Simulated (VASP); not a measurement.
# Si3Sn4 (R-3m) in VASP: single point with PBE

Aim: the single point of Si3Sn4 with PBE.

Everything below comes from runs of VASP 6.6.1. Logs are shortened: lines on timing, memory, paths and dates and some standing lists are left out, and cuts for length are marked.

### 1 The cell of the first run

Symmetry: R-3m, No. 166, trigonal system. Conventional cell: a = 5.975 Å, b = 5.975 Å, c = 17.098 Å, α = 90.00°, β = 90.00°, γ = 120.00°. Within 3.9 Å of Si (site symmetry 2/m) lie 4 Si at 2.99 Å and 6 Sn at 2.99 to 3.33 Å. Within 3.9 Å of Sn (site symmetry 2/m) lie 6 Sn at 2.99 to 3.33 Å and 4 Si at 3.33 Å. Sn (site symmetry -3m) has 6 Si at 2.99 Å and 6 Sn at 3.33 Å within 3.9 Å.

The cell was generated, and may not be a known phase.

### 2 Single point, PBE

File INCAR:

```
PREC     = Accurate       # precision mode
ENCUT    = 500            # plane-wave cutoff, eV
EDIFF    = 1E-6           # SCF threshold, eV
ISMEAR   = 0              # smearing method
SIGMA    = 0.2            # smearing width, eV
LREAL    = False          # projectors in reciprocal space
LASPH    = True           # aspherical terms in the spheres
NELM     = 120            # most SCF steps
ALGO     = Normal         # electronic algorithm
ISIF     = 2              # what is computed and relaxed
LWAVE    = False          # write WAVECAR
LCHARG   = False          # write CHGCAR
GGA      = PE             # functional
NBANDS   = 43             # bands
GGA_COMPAT= False
```

File KPOINTS:

```
Automatic mesh
0
Gamma
  3 3 3
```

File POSCAR:

```
Si3Sn4
1.0
    2.9877090821      1.7249546428      5.6993689625
   -2.9877090821      1.7249546428      5.6993689625
    0.0000000000     -3.4499092856      5.6993689625
Si Sn
3 4
Direct
    0.5000000000      0.5000000000      0.0000000000
    0.0000000000      0.5000000000      0.5000000000
    0.5000000000      0.0000000000      0.5000000000
    0.0000000000      0.0000000000      0.5000000000
    0.5000000000      0.0000000000      0.0000000000
    0.0000000000      0.5000000000      0.0000000000
    0.0000000000      0.0000000000      0.0000000000
```

Potentials or basis: VASP PAW PBE potentials, release 64 (Si, Sn_d).

On the command line:

```bash
cat potpaw_PBE.64/Si/POTCAR potpaw_PBE.64/Sn_d/POTCAR > POTCAR
mpirun -np 1 vasp_std > vasp.out
```

OUTCAR:

```text
PREC = Accurate
   ENCUT = 500
   EDIFF = 1E-6
   ISMEAR = 0
   LREAL = False
   LASPH = True
   NELM = 120
   ISIF = 2
   GGA = PE

 ion  position               nearest neighbor table
   1  0.500  0.500  0.000-   2 2.99   3 2.99   3 2.99   2 2.99   7 2.99   7 2.99   6 3.33   5 3.33
                             6 3.33   5 3.33
   2  0.000  0.500  0.500-   1 2.99   7 2.99   7 2.99   1 2.99   3 2.99   3 2.99   6 3.33   6 3.33
                             4 3.33   4 3.33
   3  0.500  0.000  0.500-   1 2.99   7 2.99   1 2.99   7 2.99   2 2.99   2 2.99   5 3.33   5 3.33
                             4 3.33   4 3.33
   4  0.000  0.000  0.500-   5 2.99   6 2.99   6 2.99   5 2.99   7 3.33   7 3.33   2 3.33   2 3.33
                             3 3.33   3 3.33
   5  0.500  0.000  0.000-   4 2.99   4 2.99   6 2.99   6 2.99   3 3.33   3 3.33   1 3.33   7 3.33
                             1 3.33   7 3.33
   6  0.000  0.500  0.000-   4 2.99   4 2.99   5 2.99   5 2.99   2 3.33   2 3.33   7 3.33   7 3.33
                             1 3.33   1 3.33
   7  0.000  0.000  0.000-   2 2.99   3 2.99   2 2.99   3 2.99   1 2.99   1 2.99   4 3.33   4 3.33
                             6 3.33   6 3.33   5 3.33   5 3.33

  LATTYP: Found a trigonal (rhomboedric) cell.
 ALAT       =     6.6621828742
 COS(alpha) =     0.5977708782

  Lattice vectors:

 A1 = (   2.9877090821,   1.7249546428,   5.6993689625)
 A2 = (  -2.9877090821,   1.7249546428,   5.6993689625)
 A3 = (   0.0000000000,  -3.4499092856,   5.6993689625)

Analysis of symmetry for initial positions (statically):
=====================================================================
 Subroutine PRICEL returns:
 Original cell was already a primitive cell.

 Routine SETGRP: Setting up the symmetry group for a
 trigonal (rhombohedral) supercell.

 Subroutine GETGRP returns: Found 12 space group operations
 (whereof 12 operations were pure point group operations)
 out of a pool of 12 trial point group operations.

The static configuration has the point symmetry D_3d.

Analysis of symmetry for dynamics (positions and initial velocities):
=====================================================================
 Subroutine PRICEL returns:
 Original cell was already a primitive cell.

 Routine SETGRP: Setting up the symmetry group for a
 trigonal (rhombohedral) supercell.

 Subroutine GETGRP returns: Found 12 space group operations
 (whereof 12 operations were pure point group operations)
 out of a pool of 12 trial point group operations.

The dynamic configuration has the point symmetry D_3d.
[... 95 lines left out ...]
   NFREE  =      0    steps in history (QN), initial steepest desc. (CG)
   ISIF   =      2    stress and relaxation
   ISYM   =      2    0-nonsym 1-usesym 2-fastsym
   POTIM  = 0.5000    time-step for ionic-motion
   TEBEG  =    0.0;   TEEND  =   0.0 temperature during run
   PSTRESS=    0.0 pullay stress
   NELECT =      68.0000    total number of electrons
   NUPDOWN=      -1.0000    fix difference up-down
   EMIN   =  10.00;   EMAX   =-10.00  energy-range for DOS
   EFERMI =   0.00;   METHOD = LEGACY
   ISMEAR =     0;   SIGMA  =   0.20  broadening in eV -4-tet -1-fermi 0-gaus
   EFERMI_NEDOS =   21; number of points for ismear=-14 and -15
   IALGO  =     38    algorithm
   IMIX   =      4    mixing-type and parameters
     AMIX     =   0.40;   BMIX     =  1.00
     AMIX_MAG =   1.60;   BMIX_MAG =  1.00
  volume/ion in A,a.u.               =      25.18       169.90
  Fermi-wavevector in a.u.,A,eV,Ry     =   1.191827  2.252226 19.326409  1.420451
  Thomas-Fermi vector in A             =   2.327879
   LORBIT       =      0    0 simple, 1 ext, 2 COOP (PROOUT), +10 PAW based schemes
   GGA     = PE    functional components
   LHFCALC =     F    Hartree Fock is set to
   AEXX    =    0.0000 exact exchange contribution
   IVDW    =     0    specifies the selected vdW correction
   LEPSILON=     F    determine dielectric tensor
   LRPA    =     F    only Hartree local field effects (RPA)
 non-spin polarized calculation
 Gauss-broadening in eV      SIGMA  =   0.20
  energy-cutoff  :      500.00
  volume of cell :      176.24
 maximum number of plane-waves:      4486
 NGX is ok and might be reduce to    50

 number of electron      68.0000006 magnetization

 Free energy of the ion-electron system (eV)
  ---------------------------------------------------
  ext. energy  EPLUGINS =         0.00000000
  ---------------------------------------------------
  free energy    TOTEN  =       -27.50310648 eV

  energy without entropy =      -27.40948160  energy(sigma->0) =      -27.45629404

 E-fermi :   7.0406     XC(G=0):  -9.8691

 val. band max:        6.9906110401   @ k =   0.3333   0.0000   0.0000
 cond. band min:       7.1217253370   @ k =  -0.3333   0.3333   0.3333
 fundamental gap:      0.1311142969
 Fermi energy:         7.0406407414

 k-point     1 :       0.0000    0.0000    0.0000
  band No.  band energies     occupation
      1     -14.7752      2.00000
      2     -14.7359      2.00000
      3     -14.7211      2.00000
      4     -14.7211      2.00000
      5     -14.7056      2.00000
      6     -14.7056      2.00000
[... 265 lines left out ...]
     42      10.4687      0.00000
     43      10.5924      0.00000

------------------------ aborting loop because EDIFF is reached ----------------------------------------

  FORCE on cell =-STRESS in cart. coord.  units (eV):
  Direction    XX          YY          ZZ          XY          YZ          ZX
  --------------------------------------------------------------------------------------
  -------------------------------------------------------------------------------------
  Total       -0.2841239     -0.2841239      0.0394023      0.0000000      0.0000000      0.0000000
  in kB       -2.5829994     -2.5829994      0.3582105      0.0000000      0.0000000      0.0000000
  external PRESSURE =      -1.6025961 kB  Pullay stress =       0.0000000 kB

 VOLUME and BASIS-vectors are now :
 -----------------------------------------------------------------------------
  energy-cutoff  :      500.00
  volume of cell :      176.24
      direct lattice vectors                 reciprocal lattice vectors
     2.987709082  1.724954643  5.699368963     0.167352304  0.096620898  0.058486007
    -2.987709082  1.724954643  5.699368963    -0.167352304  0.096620898  0.058486007
     0.000000000 -3.449909286  5.699368963     0.000000000 -0.193241796  0.058486007

 POSITION                                       TOTAL-FORCE (eV/Angst)
 -----------------------------------------------------------------------------------
      0.00000      1.72495      5.69937         0.000000      0.000000      0.000000
     -1.49385     -0.86248      5.69937        -0.000000      0.000000      0.000000
      1.49385     -0.86248      5.69937         0.000000     -0.000000     -0.000000
      0.00000     -1.72495      2.84968        -0.000000      0.000000      0.000000
      1.49385      0.86248      2.84968         0.000000     -0.000000     -0.000000
     -1.49385      0.86248      2.84968         0.000000      0.000000      0.000000
      0.00000      0.00000      0.00000         0.000000      0.000000      0.000000
 -----------------------------------------------------------------------------------
    total drift:                               -0.000000      0.000000     -0.000000

  FREE ENERGIE OF THE ION-ELECTRON SYSTEM (eV)
  ---------------------------------------------------
  free  energy   TOTEN  =       -27.5031064835 eV

  energy  without entropy=      -27.4094816020  energy(sigma->0) =      -27.45629404
```

OSZICAR:

```text
N       E                     dE             d eps       ncg     rms          rms(c)
DAV:   1     0.642725127161E+03    0.64273E+03   -0.31645E+04   524   0.206E+03
DAV:   2     0.674183376594E+02   -0.57531E+03   -0.56307E+03   516   0.544E+02
DAV:   3    -0.221013434770E+02   -0.89520E+02   -0.87108E+02   571   0.186E+02
DAV:   4    -0.274475998200E+02   -0.53463E+01   -0.52266E+01   629   0.467E+01
DAV:   5    -0.276256253123E+02   -0.17803E+00   -0.17777E+00   752   0.847E+00    0.415E+00
DAV:   6    -0.275304628965E+02    0.95162E-01   -0.15074E-01   669   0.473E+00    0.232E+00
DAV:   7    -0.275019035789E+02    0.28559E-01   -0.14693E-01   616   0.332E+00    0.291E-01
DAV:   8    -0.275025041576E+02   -0.60058E-03   -0.21904E-02   607   0.158E+00    0.155E-01
DAV:   9    -0.275029126360E+02   -0.40848E-03   -0.23411E-03   610   0.407E-01    0.714E-02
DAV:  10    -0.275030571100E+02   -0.14447E-03   -0.26886E-04   712   0.968E-02    0.309E-02
DAV:  11    -0.275031029006E+02   -0.45791E-04   -0.55922E-05   618   0.426E-02    0.590E-03
DAV:  12    -0.275031042661E+02   -0.13655E-05   -0.10325E-05   613   0.314E-02    0.294E-03
DAV:  13    -0.275031061768E+02   -0.19107E-05   -0.34722E-06   450   0.869E-03    0.156E-03
DAV:  14    -0.275031064835E+02   -0.30673E-06   -0.36330E-07   357   0.364E-03
   1 F= -.27503106E+02 E0= -.27456294E+02  d E =-.936249E-01
```

Run time: 92 s. Hardware: 1 thread of Intel Xeon (Emerald Rapids), shared host; peak memory 0.35 GiB.

What came out:

```
Free energy            : -27.5031 eV
Pressure               : -0.2 GPa
Band gap on the k mesh : zero (bands 34 and 35 overlap by 0.13 eV)
```

Levels at points of the mesh, in eV from the Fermi level:
| k point | band 32 | band 33 | band 34 | band 35 | band 36 | band 37 |
| --- | --- | --- | --- | --- | --- | --- |
| (0.00, 0.00, 0.00) | -3.45 | -2.58 | -2.58 | 1.61 | 1.61 | 2.27 |

Caveat: the k points lie up to 0.42 Å⁻¹ apart; semilocal functionals underestimate gaps, and a narrow one can read as zero; spin-orbit coupling is left out, which moves the levels of the heavy elements.

The gap in the log of VASP goes by the Fermi energy; the results here count the filled bands.